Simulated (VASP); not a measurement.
# MgS (I4/mmm) in VASP: a series of runs, part 2 of 2

VASP 6.6.1. Earlier steps stand in the parts before.

## 3. Relaxation of the atoms, LDA (strained cell)

File INCAR:

```
SYSTEM = MgS
PREC     = Accurate       ! precision mode
ENCUT    = 520            ! plane-wave cutoff, eV
EDIFF    = 1E-7           ! SCF threshold, eV
ISMEAR   = 0              ! smearing method
SIGMA    = 0.02           ! smearing width, eV
LREAL    = .FALSE.        ! projectors in reciprocal space
LASPH    = .TRUE.         ! aspherical terms in the spheres
NELM     = 120            ! most SCF steps
ALGO     = Normal         ! electronic algorithm
ISIF     = 2              ! what is computed and relaxed
LWAVE    = .FALSE.        ! write WAVECAR
LCHARG   = .FALSE.        ! write CHGCAR
IBRION   = 2              ! ionic algorithm
NSW      = 60             ! ionic steps
EDIFFG   = -0.002         ! ionic threshold
GGA_COMPAT= .FALSE.      
NELMIN   = 4
```

File KPOINTS:

```
Automatic mesh
0
G
  6 6 6
  0 0 0
```

File POSCAR:

```
MgS
1.0
    0.0000000000      2.5392929386      2.5803320164
    2.5392929386      0.0000000000      2.5803320164
    2.5392929386      2.5392929386      0.0000000000
Mg S
1 1
Direct
    0.0000000000      0.0000000000      0.0000000000
    0.5000000000      0.5000000000      0.5000000000
```

Potentials or basis: VASP PAW LDA potentials, release 64 (Mg, S).

Started as:

```
$ cat potpaw_LDA.64/Mg/POTCAR potpaw_LDA.64/S/POTCAR > POTCAR
$ mpirun -np 1 vasp_std > vasp.out
```

OUTCAR:

```text
SYSTEM = MgS
   PREC = Accurate
   ENCUT = 520
   EDIFF = 1E-7
   ISMEAR = 0
   LREAL = .FALSE.
   LASPH = .TRUE.
   NELM = 120
   ISIF = 2
   IBRION = 2
   NSW = 60
   EDIFFG = -0.002
   NELMIN = 4

 ion  position               nearest neighbor table
   1  0.000  0.000  0.000-   2 2.54   2 2.54   2 2.54   2 2.54   2 2.58   2 2.58
   2  0.500  0.500  0.500-   1 2.54   1 2.54   1 2.54   1 2.54   1 2.58   1 2.58

  LATTYP: Found a body centered tetragonal cell.
 ALAT       =     3.5911025126
 C/A-ratio  =     1.4370695391

  Lattice vectors:

 A1 = (  -2.5392929386,   0.0000000000,   2.5803320164)
 A2 = (   2.5392929386,   0.0000000000,   2.5803320164)
 A3 = (   0.0000000000,   2.5392929386,  -2.5803320164)

Analysis of symmetry for initial positions (statically):
=====================================================================
 Subroutine PRICEL returns:
 Original cell was already a primitive cell.

 Routine SETGRP: Setting up the symmetry group for a
 body centered tetragonal supercell.

 Subroutine GETGRP returns: Found 16 space group operations
 (whereof 16 operations were pure point group operations)
 out of a pool of 16 trial point group operations.

The static configuration has the point symmetry D_4h.

Analysis of symmetry for dynamics (positions and initial velocities):
=====================================================================
 Subroutine PRICEL returns:
 Original cell was already a primitive cell.

 Routine SETGRP: Setting up the symmetry group for a
 body centered tetragonal supercell.

 Subroutine GETGRP returns: Found 16 space group operations
 (whereof 16 operations were pure point group operations)
 out of a pool of 16 trial point group operations.

The dynamic configuration has the point symmetry D_4h.

 Subroutine INISYM returns: Found 16 space group operations
 (whereof 16 operations are pure point group operations),
[... 119 lines left out ...]
  Thomas-Fermi vector in A             =   2.151383
   LORBIT       =      0    0 simple, 1 ext, 2 COOP (PROOUT), +10 PAW based schemes
   GGA     = CA    functional components
   LHFCALC =     F    Hartree Fock is set to
   AEXX    =    0.0000 exact exchange contribution
   IVDW    =     0    specifies the selected vdW correction
   LEPSILON=     F    determine dielectric tensor
   LRPA    =     F    only Hartree local field effects (RPA)
 conjugate gradient relaxation of ions
 non-spin polarized calculation
 Gauss-broadening in eV      SIGMA  =   0.02
  energy-cutoff  :      520.00
  volume of cell :       33.28
 maximum number of plane-waves:       910
   NGX = 13   NGY = 13   NGZ = 13

 number of electron       7.9999999 magnetization

 Free energy of the ion-electron system (eV)
  ---------------------------------------------------
  ext. energy  EPLUGINS =         0.00000000
  ---------------------------------------------------
  free energy    TOTEN  =        -9.58626003 eV

  energy without entropy =       -9.58626003  energy(sigma->0) =       -9.58626003

 E-fermi :   4.2828     XC(G=0): -10.2225

 val. band max:        4.1554342854   @ k =   0.0000   0.0000   0.0000
 cond. band min:       6.7559620738   @ k =   0.5000   0.0000   0.5000
 fundamental gap:      2.6005277884
 Fermi energy:         4.2828346479

 k-point     1 :       0.0000    0.0000    0.0000
  band No.  band energies     occupation
      1      -8.8691      2.00000
      2       4.0866      2.00000
      3       4.0866      2.00000
      4       4.1554      2.00000
      5       8.0615      0.00000
      6      11.7891      0.00000
      7      11.9617      0.00000
      8      11.9617      0.00000
[... 243 lines left out ...]
 k-point    24 :       0.5000   -0.0000    0.3333
  band No.  band energies     occupation
      1      -7.0688      2.00000
      2      -0.1340      2.00000
      3       1.5577      2.00000
      4       2.4910      2.00000
      5       7.6714      0.00000
      6       9.5383      0.00000
      7      14.2930      0.00000
      8      14.5116      0.00000

 [... further k-points ...]

------------------------ aborting loop because EDIFF is reached ----------------------------------------

  FORCE on cell =-STRESS in cart. coord.  units (eV):
  Direction    XX          YY          ZZ          XY          YZ          ZX
  --------------------------------------------------------------------------------------
  -------------------------------------------------------------------------------------
  Total        0.2778827      0.2778827     -0.1459159      0.0000000      0.0000000     -0.0000000
  in kB       13.3795288     13.3795288     -7.0255764      0.0000000      0.0000000     -0.0000000
  external PRESSURE =       6.5778271 kB  Pullay stress =       0.0000000 kB

 VOLUME and BASIS-vectors are now :
 -----------------------------------------------------------------------------
  energy-cutoff  :      520.00
  volume of cell :       33.28
      direct lattice vectors                 reciprocal lattice vectors
     0.000000000  2.539292939  2.580332016    -0.196905206  0.196905206  0.193773513
     2.539292939  0.000000000  2.580332016     0.196905206 -0.196905206  0.193773513
     2.539292939  2.539292939  0.000000000     0.196905206  0.196905206 -0.193773513

 POSITION                                       TOTAL-FORCE (eV/Angst)
 -----------------------------------------------------------------------------------
      0.00000      0.00000      0.00000         0.000000      0.000000      0.000000
      2.53929      2.53929      2.58033        -0.000000     -0.000000      0.000000
 -----------------------------------------------------------------------------------
    total drift:                                0.000000      0.000000      0.000000

  FREE ENERGIE OF THE ION-ELECTRON SYSTEM (eV)
  ---------------------------------------------------
  free  energy   TOTEN  =        -9.5862600315 eV

  energy  without entropy=       -9.5862600315  energy(sigma->0) =       -9.58626003

 reached required accuracy - stopping structural energy minimisation
```

OSZICAR:

```text
N       E                     dE             d eps       ncg     rms          rms(c)
DAV:   1     0.176712669363E+02    0.17671E+02   -0.37755E+03   512   0.810E+02
DAV:   2    -0.929961367487E+01   -0.26971E+02   -0.26031E+02   680   0.104E+02
DAV:   3    -0.100057528024E+02   -0.70614E+00   -0.70614E+00   584   0.225E+01
DAV:   4    -0.100088434282E+02   -0.30906E-02   -0.30906E-02   792   0.164E+00
DAV:   5    -0.100088481051E+02   -0.46769E-05   -0.46770E-05   592   0.465E-02    0.467E+00
DAV:   6    -0.964083966244E+01    0.36801E+00   -0.93665E-01   512   0.476E+00    0.362E+00
DAV:   7    -0.959100701154E+01    0.49833E-01   -0.21198E-01   584   0.235E+00    0.222E+00
DAV:   8    -0.958641923663E+01    0.45878E-02   -0.87642E-03   592   0.711E-01    0.726E-01
DAV:   9    -0.958626690005E+01    0.15234E-03   -0.39993E-04   632   0.144E-01    0.243E-01
DAV:  10    -0.958626051490E+01    0.63851E-05   -0.21423E-05   664   0.289E-02    0.808E-02
DAV:  11    -0.958626004250E+01    0.47239E-06   -0.44075E-06   624   0.126E-02    0.140E-02
DAV:  12    -0.958626003151E+01    0.10992E-07   -0.78941E-08   400   0.197E-03
   1 F= -.95862600E+01 E0= -.95862600E+01  d E =-.958626E+01
```

CONTCAR:

```text
MgS
   1.00000000000000
     0.0000000000000000    2.5392929386000000    2.5803320163999999
     2.5392929386000000    0.0000000000000000    2.5803320163999999
     2.5392929386000000    2.5392929386000000    0.0000000000000000
  Mg              S
     1     1
Direct
     0.0000000000000000    0.0000000000000000    0.0000000000000000
     0.5000000000000000    0.5000000000000000    0.5000000000000000

  0.00000000E+00  0.00000000E+00  0.00000000E+00
  0.00000000E+00  0.00000000E+00  0.00000000E+00
```

Run time: 6.3 s. Hardware: 1 thread of Intel Xeon (Emerald Rapids), shared host; peak memory 0.14 GiB.

What came out:

| Item | Value |
| --- | --- |
| Free energy | -9.5863 eV |
| Pressure after relaxing | 0.7 GPa |
| Band gap on the k mesh | 2.60 eV (least direct gap 3.91 eV) |

Stress tensor (GPa, compression positive):
```
 1.34  0.00  0.00
 0.00  1.34  0.00
 0.00  0.00 -0.70
```

Final structure:
```
CELL_PARAMETERS angstrom
0.00000 2.53929 2.58033
2.53929 0.00000 2.58033
2.53929 2.53929 0.00000
ATOMIC_POSITIONS crystal
Mg 0.00000 0.00000 0.00000
S 0.50000 0.50000 0.50000
```

Caveat: the cell differs from its parent crystal (strained cell). A k mesh can miss the band edges.

## 4. Relaxation of the atoms, LDA (strained cell)

INCAR is that of step 3.

File KPOINTS:

```
regular mesh
0
G
  6 6 6
  0 0 0
```

File POSCAR:

```
MgS
1.0
    0.0000000000      2.5392929386      2.5785876537
    2.5392929386      0.0000000000      2.5785876537
    2.5392929386      2.5392929386      0.0000000000
Mg S
1 1
Direct
    0.0000000000      0.0000000000      0.0000000000
    0.5000000000      0.5000000000      0.5000000000
```

Started as:

```
$ cat potpaw_LDA.64/Mg/POTCAR potpaw_LDA.64/S/POTCAR > POTCAR
$ mpirun -np 1 vasp_std > vasp.out
```

It took 7.3 s on 1 thread of Intel Xeon (Emerald Rapids), shared host; peak memory 0.14 GiB.

The run converged. Its results:

```
Free energy             : -9.5863 eV
Pressure after relaxing : 0.7 GPa
Band gap on the k mesh  : 2.60 eV (least direct gap 3.91 eV)
```

Stress tensor (GPa, compression positive):
```
 1.37  0.00  0.00
 0.00  1.37  0.00
 0.00  0.00 -0.60
```

Final structure:
```
Mg S
1.0
     0.00000    2.53929    2.57859
     2.53929    0.00000    2.57859
     2.53929    2.53929    0.00000
Mg S
1 1
Direct
  0.00000 0.00000 0.00000
  0.50000 0.50000 0.50000
```

Levels at points of the mesh, in eV from the valence-band top:
| k point | band 1 | band 2 | band 3 | band 4 | band 5 | band 6 | band 7 | band 8 |
| --- | --- | --- | --- | --- | --- | --- | --- | --- |
| (0.00, 0.00, 0.00) | -13.03 | -0.07 | -0.07 | 0.00 | 3.91 | 7.64 | 7.80 | 7.80 |
| (0.50, 0.00, 0.00) | -11.54 | -5.27 | -0.73 | -0.68 | 4.41 | 6.68 | 6.85 | 10.42 |
| (0.50, 0.50, 0.00) | -11.16 | -4.62 | -1.84 | -1.84 | 2.70 | 4.06 | 12.21 | 12.85 |
| (0.50, 0.00, 0.50) | -11.09 | -4.60 | -1.98 | -1.84 | 2.60 | 4.00 | 12.37 | 12.88 |

Caveat: the cell differs from its parent crystal (strained cell).

## 5. The runs side by side

| task | cell | cutoff (eV) | smearing | gap on the mesh (eV) | pressure (GPa) |
| --- | --- | --- | --- | --- | --- |
| single point | a = 3.619, b = 3.619, c = 3.591 Å, angles 60.3, 60.3, 59.5°, 2 atoms | 600 | gaussian 0.01 eV | 2.60 | 0.7 |
| relaxation of the atoms | atoms relaxed from a = 3.620, b = 3.620, c = 3.591 Å, angles 60.3, 60.3, 59.5°, 2 atoms | 520 | gaussian 0.02 eV | 2.60 | 0.7 |
| relaxation of the atoms | atoms relaxed from a = 3.619, b = 3.619, c = 3.591 Å, angles 60.3, 60.3, 59.5°, 2 atoms | 520 | gaussian 0.02 eV | 2.60 | 0.7 |

Alike in all rows: level LDA; potentials or basis VASP PAW LDA potentials, release 64 (Mg, S); no spin polarisation; k mesh 6 × 6 × 6.

Absolute energies hang on the potentials; compare differences alone.
